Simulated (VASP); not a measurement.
# InSe (R3m) in VASP: settings compared, part 2 of 2

VASP 6.6.1. Earlier steps stand in the parts before.

## 5. Single point, r2SCAN

The input, POSCAR:

```
InSe
1.0
    2.0000000000      1.1547005384      8.4400000000
   -2.0000000000      1.1547005384      8.4400000000
    0.0000000000     -2.3094010768      8.4400000000
In Se
2 2
Direct
    0.8886000000      0.8886000000      0.8886000000
    0.0000000000      0.0000000000      0.0000000000
    0.1719000000      0.1719000000      0.1719000000
    0.3835000000      0.3835000000      0.3835000000
```

The input, INCAR.step1:

```
PREC = Accurate
ENCUT = 550
ISMEAR = -1
SIGMA = 0.05
LREAL = F
LASPH = T
NELM = 120
NBANDS = 27
GGA = PE
ALGO = Normal
EDIFF = 1E-5
LWAVE = T
LCHARG = F
GGA_COMPAT = F
KPAR = 8
```

The input, INCAR.step2:

```
PREC = Accurate
ENCUT = 550
EDIFF = 1E-6
ISMEAR = -1
SIGMA = 0.05
LREAL = F
LASPH = T
NELM = 120
ALGO = Normal
ISIF = 2
LWAVE = F
LCHARG = T
METAGGA = R2SCAN
LMIXTAU = T
LVHAR = T
NBANDS = 27
ISTART = 1
GGA_COMPAT = F
KPAR = 8
```

The input, KPOINTS:

```
Automatic mesh
0
Gamma
  5 5 5
```

Potentials or basis: VASP PAW PBE potentials, release 64 (In_d, Se).

Started as:

```sh
> cat potpaw_PBE.64/In_d/POTCAR potpaw_PBE.64/Se/POTCAR > POTCAR
> cp INCAR.step1 INCAR
> mpirun -np 8 vasp_std > vasp.out
> cp INCAR.step2 INCAR
> mpirun -np 8 vasp_std > vasp.out
```

OUTCAR:

```text
PREC = Accurate
   ENCUT = 550
   EDIFF = 1E-6
   ISMEAR = -1
   LREAL = F
   LASPH = T
   NELM = 120
   ISIF = 2
   METAGGA = R2SCAN
   ISTART = 1

 ion  position               nearest neighbor table
   1  0.889  0.889  0.889-   3 2.63   3 2.63   3 2.63   2 2.82
   2  0.000  0.000  0.000-   4 2.64   4 2.64   4 2.64   1 2.82
   3  0.172  0.172  0.172-   1 2.63   1 2.63   1 2.63
   4  0.383  0.383  0.383-   2 2.64   2 2.64   2 2.64

  LATTYP: Found a trigonal (rhomboedric) cell.
 ALAT       =     8.7502533297
 COS(alpha) =     0.8955162542

  Lattice vectors:

 A1 = (   2.0000000000,   1.1547005384,   8.4400000000)
 A2 = (  -2.0000000000,   1.1547005384,   8.4400000000)
 A3 = (   0.0000000000,  -2.3094010768,   8.4400000000)

Analysis of symmetry for initial positions (statically):
=====================================================================
 Subroutine PRICEL returns:
 Original cell was already a primitive cell.

 Routine SETGRP: Setting up the symmetry group for a
 trigonal (rhombohedral) supercell.
[... 161 lines left out ...]
  free energy    TOTEN  =       -76.44190641 eV

  energy without entropy =      -76.44190627  energy(sigma->0) =      -76.44190634

 E-fermi :   4.2996     XC(G=0):  -9.4377

 val. band max:        3.6617673077   @ k =   0.4000   0.4000   0.4000
 cond. band min:       4.9307701177   @ k =   0.4000   0.4000   0.4000
 fundamental gap:      1.2690028100
 Fermi energy:         4.2996303464

 k-point     1 :       0.0000    0.0000    0.0000
  band No.  band energies     occupation
      1     -11.4056      2.00000
      2     -11.2358      2.00000
      3     -11.2358      2.00000
      4     -11.1564      2.00000
      5     -11.1564      2.00000
      6     -11.1198      2.00000
[... 559 lines left out ...]
     26      10.7618      0.00000
     27      11.3570      0.00000

------------------------ aborting loop because EDIFF is reached ----------------------------------------

  FORCE on cell =-STRESS in cart. coord.  units (eV):
  Direction    XX          YY          ZZ          XY          YZ          ZX
  --------------------------------------------------------------------------------------
  -------------------------------------------------------------------------------------
  Total        1.1823710      1.1823710      0.2751025      0.0000000      0.0000000      0.0000000
  in kB       16.1983692     16.1983692      3.7688777      0.0000000      0.0000000      0.0000000
  external PRESSURE =      12.0552054 kB  Pullay stress =       0.0000000 kB

 VOLUME and BASIS-vectors are now :
 -----------------------------------------------------------------------------
  energy-cutoff  :      550.00
  volume of cell :      116.95
      direct lattice vectors                 reciprocal lattice vectors
     2.000000000  1.154700538  8.440000000     0.250000000  0.144337567  0.039494471
    -2.000000000  1.154700538  8.440000000    -0.250000000  0.144337567  0.039494471
     0.000000000 -2.309401077  8.440000000     0.000000000 -0.288675135  0.039494471

 POSITION                                       TOTAL-FORCE (eV/Angst)
 -----------------------------------------------------------------------------------
      0.00000      0.00000     22.49935         0.000000     -0.000000      0.249429
      0.00000      0.00000      0.00000         0.000000     -0.000000     -0.231879
      0.00000      0.00000      4.35251         0.000000      0.000000     -0.042580
      0.00000      0.00000      9.71022         0.000000      0.000000      0.025031
 -----------------------------------------------------------------------------------
    total drift:                                0.000000      0.000000      0.001334

  FREE ENERGIE OF THE ION-ELECTRON SYSTEM (eV)
  ---------------------------------------------------
  free  energy   TOTEN  =       -76.4419064120 eV

  energy  without entropy=      -76.4419062653  energy(sigma->0) =      -76.44190634
```

OUTCAR.step1:

```text
PREC = Accurate
   ENCUT = 550
   ISMEAR = -1
   LREAL = F
   LASPH = T
[... 790 lines left out ...]
      0.00000      0.00000     22.49935         0.000000      0.000000      0.373960
      0.00000      0.00000      0.00000         0.000000     -0.000000     -0.357668
      0.00000      0.00000      4.35251         0.000000      0.000000     -0.270900
      0.00000      0.00000      9.71022         0.000000     -0.000000      0.254608
 -----------------------------------------------------------------------------------
    total drift:                               -0.000000      0.000000      0.000298

  FREE ENERGIE OF THE ION-ELECTRON SYSTEM (eV)
  ---------------------------------------------------
  free  energy   TOTEN  =       -14.1192177045 eV

  energy  without entropy=      -14.1192147449  energy(sigma->0) =      -14.11921622
```

Run time: 14 min. Hardware: 8 MPI ranks of Intel Xeon Platinum 8259CL at 2.50GHz (Skylake/Cascade Lake), shared host; peak memory 0.8 GiB.

What came out:

- Free energy: -76.4419 eV
- Pressure: 1.2 GPa
- Largest force: 0.249 eV/Å
- Band gap on the k mesh: 1.27 eV

Forces on the atoms (eV/Å):
```
In   0.000  0.000  0.249
In   0.000  0.000 -0.232
Se   0.000  0.000 -0.043
Se   0.000  0.000  0.025
```

Stress tensor (GPa, compression positive):
```
1.62 0.00 0.00
0.00 1.62 0.00
0.00 0.00 0.38
```

Levels at points of the mesh, in eV from the valence-band top:
```
           k point  band 16  band 17  band 18  band 19  band 20  band 21  band 22  band 23
(0.00, 0.00, 0.00)    -1.16    -1.16    -1.07    -1.07     2.26     2.79     4.95     4.95
```

Caveat: the PAW data sets were made with another functional, which shifts forces and pressure a little; spin-orbit coupling is left out, which moves the levels of the heavy elements.

## 6. Relaxation of cell and atoms, PBE

The input, INCAR:

```
PREC = Accurate
ENCUT = 500
EDIFF = 1E-7
ISMEAR = -1
SIGMA = 0.05
LREAL = F
LASPH = T
NELM = 120
ALGO = Normal
ISIF = 3
LWAVE = F
LCHARG = F
GGA = PE
IBRION = 2
NSW = 60
EDIFFG = -0.01
GGA_COMPAT = F
NELMIN = 4
KPAR = 8
```

The input, KPOINTS:

```
Automatic mesh
0
Gamma
  8 8 8
```

POSCAR is that of step 5.

Potentials or basis: VASP PAW PBE potentials, release 64 (In_d, Se).

Started as:

```sh
> cat potpaw_PBE.64/In_d/POTCAR potpaw_PBE.64/Se/POTCAR > POTCAR
> mpirun -np 8 vasp_std > vasp.out
```

It took 19 min on 8 MPI ranks of Intel Xeon Platinum 8488C (Sapphire Rapids), shared host; peak memory 0.73 GiB.

Results (log left out):

| Property | Result |
| --- | --- |
| Free energy | -14.2220 eV |
| Relaxed volume | 33.25 Å³/atom |
| Relaxed cell | a = 9.481 Å, b = 9.481 Å, c = 9.481 Å, α = 24.91°, β = 24.91°, γ = 24.91° |
| Space group after relaxing (to 0.1 Å) | R3m (No. 160) |
| Energy gained by relaxing | 21.2 meV/atom |
| Ionic steps | 22 |
| Pressure after relaxing | 0.0 GPa |
| Largest force after relaxing | 0.009 eV/Å |
| Band gap on the k mesh | 0.68 eV |

Forces on the atoms (eV/Å):
```
In   0.000  0.000  0.009
In   0.000  0.000 -0.006
Se   0.000  0.000  0.004
Se   0.000  0.000 -0.007
```

The path:
```
step  energy change (eV)  largest force (eV/Å)  pressure (GPa)  volume (Å³)
   1              0.0000                0.3796            2.80       116.95
   2             -0.0401                0.4249           -1.07       125.80
   3             -0.0552                0.2036            0.13       122.60
   4             -0.0593                0.1596            0.07       123.25
   5             -0.0631                0.1255           -0.04       124.68
   6             -0.0652                0.0710            0.00       124.81
   7             -0.0664                0.0386            0.07       124.97
   8             -0.0680                0.0331            0.08       125.23
   9             -0.0724                0.0162            0.10       126.01
  10             -0.0784                0.0417            0.16       127.55
  11             -0.0826                0.0955            0.39       130.57
  12             -0.0845                0.0196            0.07       132.03
  13             -0.0845                0.0316           -0.02       132.44
  14             -0.0845                0.0296           -0.02       132.40
  15             -0.0846                0.0247           -0.01       132.47
  16             -0.0847                0.0190            0.00       132.67
  17             -0.0847                0.0215            0.00       132.71
  18             -0.0848                0.0072            0.02       132.77
  19             -0.0848                0.0103            0.02       132.78
  20             -0.0848                0.0112            0.00       132.92
  21             -0.0848                0.0117           -0.02       132.99
  22             -0.0848                0.0089           -0.01       133.01
```

Final structure:
```
In Se
1.0
     2.04489    1.18062    9.18235
    -2.04489    1.18062    9.18235
     0.00000   -2.36123    9.18235
In Se
2 2
Cartesian
  0.0000 0.0000 24.5995
  0.0000 0.0000 27.4275
  0.0000 0.0000 4.9609
  0.0000 0.0000 10.3371
```

Levels at points of the mesh, in eV from the valence-band top:
```csv
k point,band 16,band 17,band 18,band 19,band 20,band 21,band 22,band 23
"(0.00, 0.00, 0.00)",-0.97,-0.94,-0.94,-0.85,1.42,2.20,4.49,4.49
"(0.50, 0.00, 0.00)",-1.94,-1.86,-1.84,-1.33,1.66,1.98,3.89,4.12
"(0.50, 0.50, 0.00)",-2.03,-2.01,-1.77,-1.23,1.61,2.04,3.67,4.02
"(0.50, 0.50, 0.50)",-1.01,-0.89,-0.89,0.00,0.68,2.26,4.46,4.46
```

Caveat: spin-orbit coupling is left out, which moves the levels of the heavy elements. Zero-point motion and thermal expansion aren't in these numbers.

## 7. Overview

```csv
task,level,cell,k mesh,cutoff (eV),smearing,second try,gap on the mesh (eV),pressure (GPa),largest force (eV/Å)
single point,PBE,as given,8 × 8 × 8,520,gaussian 0.023 eV,-,0.43,2.8,0.38
single point,PBE,as given,8 × 8 × 8,520,gaussian 0.024 eV,-,0.43,2.8,0.38
single point,PBE,as given,8 × 8 × 8,520,gaussian 0.025 eV,-,0.43,2.8,0.38
single point,r2SCAN,as given,5 × 5 × 5,550,fermi-dirac 0.05 eV,timeout,1.27,1.2,0.25
relaxation of cell and atoms,PBE,relaxed,8 × 8 × 8,500,fermi-dirac 0.05 eV,timeout,0.68,0.0,0.01
```

Alike in all rows: potentials or basis VASP PAW PBE potentials, release 64 (In_d, Se); no spin polarisation.

On the cell as given the gap runs from 0.43 eV (PBE) to 1.27 eV (r2SCAN); the meshes differ, which moves gaps too. The pressure there spans 1.2 GPa (r2SCAN) to 2.8 GPa (PBE); a positive pressure means that this level wants a larger cell, a negative one a smaller.

Caveats: spin-orbit coupling is left out, which moves the levels of the heavy elements; the PAW data sets were made with another functional, which shifts forces and pressure a little (at least some runs).

Total energies depend on the potentials used, so only differences within one code and one set of settings carry meaning.
